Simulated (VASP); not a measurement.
# SnSe: single point with PBE

Crystal: SnSe.

```xyz
2
Lattice="0.0000 3.3640 3.3640 3.3640 0.0000 3.3640 3.3640 3.3640 0.0000" Properties=species:S:1:pos:R:3 pbc="T T T"
Sn    0.0000    0.0000    0.0000
Se    1.6820    1.6820    1.6820
```

```yaml
Program: VASP 6.6.1
Task: single point
Functional: PBE
Potentials_or_basis: VASP PAW PBE potentials, release 64 (Sn_d, Se)
Cutoff: 520 eV
k_mesh: 6 × 6 × 6
Occupations: fermi-dirac, width 0.02 eV
Spin: no spin polarisation
Dipole_correction: no
Further_INCAR_settings: ALGO = Normal; EDIFF = 1e-06; NBANDS = 17
```

* Pressure: 0.8 GPa
* Band gap on the k mesh: 0.15 eV (least direct gap 0.64 eV)

Levels at points of the mesh, in eV from the valence-band top:
```tsv
k point	band 7	band 8	band 9	band 10	band 11	band 12	band 13	band 14
(0.00, 0.00, 0.00)	-5.19	-2.16	-2.16	-2.16	1.60	1.60	1.60	4.95
(0.50, 0.00, 0.00)	-7.06	-2.68	-2.68	-2.05	2.36	2.36	3.48	6.48
(0.50, 0.50, 0.00)	-7.33	-3.37	-3.37	-0.49	0.15	4.48	4.48	5.71
```

Wall time 12 s on 1 thread of Intel(R) Xeon(R) 6975P-C (Granite Rapids), on a shared host, peak memory 0.2 GiB.

Caveat: the structure was generated, so it needn't be the stable form of SnSe; semilocal functionals underestimate gaps, and a narrow one can read as zero; spin-orbit coupling is left out, which moves the levels of the heavy elements. A k mesh can miss the band edges.
